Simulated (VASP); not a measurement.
# CsZn4AsP2 (a cell with a defect) in VASP: single point with r2SCAN

Aim: the single point of CsZn4AsP2 (a cell with a defect) with r2SCAN.

Program: VASP 6.6.1. These are calculated values, not measurements. Logs are shortened: lines on timing, memory, paths and dates and some standing lists are left out, and cuts for length are marked.

### 1 The cell of the first run

The cell holds a defect, 8 atoms: a = 4.153 Å, b = 4.077 Å, c = 10.642 Å, α = 87.44°, β = 89.26°, γ = 90.27°.

### 2 Single point, r2SCAN

Contents of POSCAR:

```
CsZn4AsP2
1.0
    4.1528730000     -0.0099060000      0.0270120000
   -0.0099060000      4.0758770000      0.0923930000
    0.0683190000      0.2336820000     10.6387370000
Cs As P Zn
1 1 2 4
Direct
    0.9875430000      0.9872580000      0.4989920000
    0.5214380000      0.4928680000      0.2869060000
    0.5189740000      0.4972470000      0.7232180000
    0.9913520000      0.9724840000      0.0025970000
    0.9735410000      0.4797370000      0.1702560000
    0.5237650000      0.0357920000      0.1550210000
    0.9940690000      0.4985590000      0.8483130000
    0.4818010000      0.0069610000      0.8406410000
```

Contents of INCAR.step1:

```
SYSTEM = CsZn4AsP2
ALGO     = Normal         ! electronic algorithm
EDIFF    = 1E-5           ! SCF threshold, eV
ENCUT    = 440            ! plane-wave cutoff, eV
GGA      = PE             ! functional
GGA_COMPAT= .FALSE.      
ISMEAR   = -1             ! smearing method
LASPH    = .TRUE.         ! aspherical terms in the spheres
LCHARG   = .FALSE.        ! write CHGCAR
LREAL    = .FALSE.        ! projectors in reciprocal space
LWAVE    = .TRUE.         ! write WAVECAR
NBANDS   = 46             ! bands
NELM     = 120            ! most SCF steps
PREC     = Accurate       ! precision mode
SIGMA    = 0.0828         ! smearing width, eV
```

Contents of INCAR.step2:

```
SYSTEM = CsZn4AsP2
ALGO     = Normal         ! electronic algorithm
EDIFF    = 1E-6           ! SCF threshold, eV
ENCUT    = 440            ! plane-wave cutoff, eV
GGA_COMPAT= .FALSE.      
ISIF     = 2              ! what is computed and relaxed
ISMEAR   = -1             ! smearing method
ISTART   = 1            
LASPH    = .TRUE.         ! aspherical terms in the spheres
LCHARG   = .FALSE.        ! write CHGCAR
LMIXTAU  = .TRUE.       
LREAL    = .FALSE.        ! projectors in reciprocal space
LWAVE    = .FALSE.        ! write WAVECAR
METAGGA  = R2SCAN         ! meta-GGA
NBANDS   = 46             ! bands
NELM     = 120            ! most SCF steps
PREC     = Accurate       ! precision mode
SIGMA    = 0.0828         ! smearing width, eV
```

Contents of KPOINTS:

```
Automatic mesh
0
Gamma
  4 5 2
  0 0.5 0
```

Potentials or basis: VASP PAW PBE potentials, release 64 (Cs_sv, As, P, Zn).

Run with:

```
> cat potpaw_PBE.64/Cs_sv/POTCAR potpaw_PBE.64/As/POTCAR potpaw_PBE.64/P/POTCAR potpaw_PBE.64/Zn/POTCAR > POTCAR
> cp INCAR.step1 INCAR
> mpirun -np 1 vasp_std > vasp.out
> cp INCAR.step2 INCAR
> mpirun -np 1 vasp_std > vasp.out
```

OUTCAR:

```text
SYSTEM = CsZn4AsP2
   EDIFF = 1E-6
   ENCUT = 440
   ISIF = 2
   ISMEAR = -1
   ISTART = 1
   LASPH = .TRUE.
   LREAL = .FALSE.
   METAGGA = R2SCAN
   NELM = 120
   PREC = Accurate

 ion  position               nearest neighbor table
   1  0.988  0.987  0.499-
   2  0.521  0.493  0.287-   5 2.24   6 2.38   6 2.57   5 2.61
   3  0.519  0.497  0.723-   8 2.31   7 2.39   8 2.48   7 2.54
   4  0.991  0.972  0.003-   6 2.54   7 2.59   5 2.63   7 2.64   8 2.65   8 2.75   6 2.78   5 2.79

   5  0.974  0.480  0.170-   2 2.24   6 2.61   2 2.61   4 2.63   4 2.79   6 2.93   6 2.94
   6  0.524  0.036  0.155-   2 2.38   4 2.54   2 2.57   5 2.61   4 2.78   5 2.93   5 2.94
   7  0.994  0.499  0.848-   3 2.39   3 2.54   4 2.59   4 2.64   8 2.86   8 2.89   8 2.92   8 2.98

   8  0.482  0.007  0.841-   3 2.31   3 2.48   4 2.65   4 2.75   7 2.86   7 2.89   7 2.92   7 2.98

  LATTYP: Found a triclinic cell.
 ALAT       =    11.2247028172
 B/A-ratio  =     0.3632110498
 C/A-ratio  =     0.3699850882
 COS(alpha) =     0.0046669654
 COS(beta)  =     0.0138964890
 COS(gamma) =     0.3209333870

  Lattice vectors:

 A1 = (   0.0782250000,  -3.8421950000,  10.5463440000)
 A2 = (   0.0099060000,  -4.0758770000,  -0.0923930000)
 A3 = (   4.1528730000,  -0.0099060000,   0.0270120000)

Analysis of symmetry for initial positions (statically):
=====================================================================
 Subroutine PRICEL returns:
 Original cell was already a primitive cell.

 Routine SETGRP: Setting up the symmetry group for a
 triclinic supercell.

 Subroutine GETGRP returns: Found  1 space group operations
 (whereof  1 operations were pure point group operations)
 out of a pool of  2 trial point group operations.

The static configuration has the point symmetry C_1 .

Analysis of symmetry for dynamics (positions and initial velocities):
=====================================================================
 Subroutine PRICEL returns:
 Original cell was already a primitive cell.

 Routine SETGRP: Setting up the symmetry group for a
 triclinic supercell.

 Subroutine GETGRP returns: Found  1 space group operations
 (whereof  1 operations were pure point group operations)
 out of a pool of  2 trial point group operations.

The dynamic configuration has the point symmetry C_1 .

 Subroutine INISYM returns: Found  1 space group operations
 (whereof  1 operations are pure point group operations),
 and found     1 'primitive' translations
[... 106 lines left out ...]
   EDIFFG = 0.1E-04   stopping-criterion for IOM
   NSW    =      0    number of steps for IOM
   IBRION =     -1    ionic relax: 0-MD 1-quasi-New 2-CG
   NFREE  =      0    steps in history (QN), initial steepest desc. (CG)
   ISIF   =      2    stress and relaxation
   ISYM   =      2    0-nonsym 1-usesym 2-fastsym
   POTIM  = 0.5000    time-step for ionic-motion
   TEBEG  =    0.0;   TEEND  =   0.0 temperature during run
   PSTRESS=    0.0 pullay stress
   NELECT =      72.0000    total number of electrons
   NUPDOWN=      -1.0000    fix difference up-down
   EMIN   =  10.00;   EMAX   =-10.00  energy-range for DOS
   EFERMI =   0.00;   METHOD = LEGACY
   ISMEAR =    -1;   SIGMA  =   0.08  broadening in eV -4-tet -1-fermi 0-gaus
   EFERMI_NEDOS =   21; number of points for ismear=-14 and -15
   IALGO  =     38    algorithm
   IMIX   =      4    mixing-type and parameters
     AMIX     =   0.40;   BMIX     =  1.00
     AMIX_MAG =   1.60;   BMIX_MAG =  1.00
  volume/ion in A,a.u.               =      22.50       151.82
  Fermi-wavevector in a.u.,A,eV,Ry     =   1.206271  2.279521 19.797692  1.455089
  Thomas-Fermi vector in A             =   2.341943
   LORBIT       =      0    0 simple, 1 ext, 2 COOP (PROOUT), +10 PAW based schemes
   METAGGA = R2SCAN    functional components
   LHFCALC =     F    Hartree Fock is set to
   AEXX    =    0.0000 exact exchange contribution
   IVDW    =     0    specifies the selected vdW correction
   LEPSILON=     F    determine dielectric tensor
   LRPA    =     F    only Hartree local field effects (RPA)
 non-spin polarized calculation
  energy-cutoff  :      440.00
  volume of cell :      179.98
 maximum number of plane-waves:      3794
   NGX = 15   NGY = 13   NGZ = 37

 number of electron      72.0000010 magnetization

 Free energy of the ion-electron system (eV)
  ---------------------------------------------------
  ext. energy  EPLUGINS =         0.00000000
  ---------------------------------------------------
  free energy    TOTEN  =       -95.93258216 eV

  energy without entropy =      -95.93198777  energy(sigma->0) =      -95.93228497

 E-fermi :   3.2643     XC(G=0): -10.1594

 val. band max:        2.7727151752   @ k =  -0.0000   0.1000  -0.0000
 cond. band min:       3.6530221938   @ k =   0.5000   0.5000   0.0000
 fundamental gap:      0.8803070186
 Fermi energy:         3.2643411963

 k-point     1 :      -0.0000    0.1000   -0.0000
  band No.  band energies     occupation
      1     -19.9578      2.00000
      2      -9.5348      2.00000
      3      -8.8858      2.00000
      4      -7.8769      2.00000
      5      -6.3662      2.00000
      6      -6.1468      2.00000
[... 1067 lines left out ...]
     45      10.7015      0.00000
     46      10.7536      0.00000

------------------------ aborting loop because EDIFF is reached ----------------------------------------

  FORCE on cell =-STRESS in cart. coord.  units (eV):
  Direction    XX          YY          ZZ          XY          YZ          ZX
  --------------------------------------------------------------------------------------
  -------------------------------------------------------------------------------------
  Total        0.0890394     -0.2197449     -1.9614304      0.4633084     -0.8098749     -1.7466513
  in kB        0.7926296     -1.9561714    -17.4606719      4.1243761     -7.2095138    -15.5487062
  external PRESSURE =      -6.2080712 kB  Pullay stress =       0.0000000 kB

 VOLUME and BASIS-vectors are now :
 -----------------------------------------------------------------------------
  energy-cutoff  :      440.00
  volume of cell :      179.98
      direct lattice vectors                 reciprocal lattice vectors
     4.152873000 -0.009906000  0.027012000     0.240808782  0.000620624 -0.001560039
    -0.009906000  4.075877000  0.092393000     0.000620624  0.245469792 -0.005395779
     0.068319000  0.233682000 10.638737000    -0.000616809 -0.002133379  0.094046941

 POSITION                                       TOTAL-FORCE (eV/Angst)
 -----------------------------------------------------------------------------------
      4.12545      4.13077      5.42654         0.155791     -0.017632      0.265260
      2.18018      2.07075      3.11194        -1.765219      0.582139      0.890736
      2.19972      2.19058      7.75409        -0.350982      0.533641      0.336152
      4.10750      3.95451      0.14426         0.107850      0.119513      0.039932
      4.04987      1.98549      1.88193         2.044381      0.314843     -1.371920
      2.18537      0.17692      1.66668        -0.494263     -0.978769     -0.718796
      4.18126      2.22045      9.09789         0.248155     -0.032458      0.226481
      2.05822      0.22004      8.95702         0.054288     -0.521277      0.332155
 -----------------------------------------------------------------------------------
    total drift:                                0.039427     -0.048083     -0.049416

  FREE ENERGIE OF THE ION-ELECTRON SYSTEM (eV)
  ---------------------------------------------------
  free  energy   TOTEN  =       -95.9325821643 eV

  energy  without entropy=      -95.9319877749  energy(sigma->0) =      -95.93228497
```

OSZICAR.step1:

```text
N       E                     dE             d eps       ncg     rms          rms(c)
DAV:   1     0.501772569129E+03    0.50177E+03   -0.29158E+04  2024   0.159E+03
DAV:   2     0.364673860258E+02   -0.46531E+03   -0.44844E+03  2024   0.374E+02
DAV:   3    -0.224350779289E+02   -0.58902E+02   -0.58044E+02  2276   0.130E+02
DAV:   4    -0.247606691780E+02   -0.23256E+01   -0.23199E+01  2400   0.246E+01
DAV:   5    -0.247882948379E+02   -0.27626E-01   -0.27618E-01  2320   0.280E+00    0.949E+00
DAV:   6    -0.225932678833E+02    0.21950E+01   -0.58830E+00  2702   0.397E+01    0.761E+00
DAV:   7    -0.226222088827E+02   -0.28941E-01   -0.31321E+00  2276   0.858E+00    0.359E+00
DAV:   8    -0.226096392088E+02    0.12570E-01   -0.11164E-01  2638   0.348E+00    0.131E+00
DAV:   9    -0.226088273922E+02    0.81182E-03   -0.34830E-02  2490   0.346E+00    0.264E-01
DAV:  10    -0.226089279899E+02   -0.10060E-03   -0.46053E-03  2616   0.133E+00    0.168E-01
DAV:  11    -0.226090767998E+02   -0.14881E-03   -0.10218E-03  2486   0.280E-01    0.946E-02
DAV:  12    -0.226092511518E+02   -0.17435E-03   -0.32790E-04  2304   0.147E-01    0.326E-02
DAV:  13    -0.226092682002E+02   -0.17048E-04   -0.75965E-05  2366   0.184E-01    0.114E-02
DAV:  14    -0.226092718409E+02   -0.36407E-05   -0.23817E-05  1758   0.728E-02
   1 F= -.22609272E+02 E0= -.22608135E+02  d E =-.227463E-02
```

Wall time 15 min (1 thread of Intel Xeon 8259CL, shared host); peak memory 0.34 GiB.

What came out:

```yaml
Free_energy: -95.9326 eV
Pressure: -0.6 GPa
Largest_force: 2.482 eV/Å
Band_gap_on_the_k_mesh: 0.88 eV
```

Forces in eV/Å, atoms in the order of the input:
```
Cs   0.156 -0.018  0.265
As  -1.765  0.582  0.891
P   -0.351  0.534  0.336
P    0.108  0.120  0.040
Zn   2.044  0.315 -1.372
Zn  -0.494 -0.979 -0.719
Zn   0.248 -0.032  0.226
Zn   0.054 -0.521  0.332
```

Levels at points of the mesh, in eV from the valence-band top:
```
           k point  band 32  band 33  band 34  band 35  band 36  band 37  band 38  band 39  band 40  band 41
(0.00, 0.50, 0.00)    -1.48    -1.05    -0.88    -0.77    -0.67     1.51     1.91     2.98     3.17     3.91
(0.50, 0.50, 0.00)    -3.48    -2.77    -2.57    -2.47    -1.81     0.88     1.53     1.65     2.69     4.17
(0.00, 0.50, 0.50)    -1.68    -1.02    -0.91    -0.77    -0.71     1.80     2.23     2.68     3.35     3.87
(0.50, 0.50, 0.50)    -3.50    -2.82    -2.77    -2.39    -2.13     1.23     1.97     2.09     3.28     3.55
```

Caveat: the PAW data sets were made with another functional, which shifts forces and pressure a little; spin-orbit coupling is left out, which moves the levels of the heavy elements.
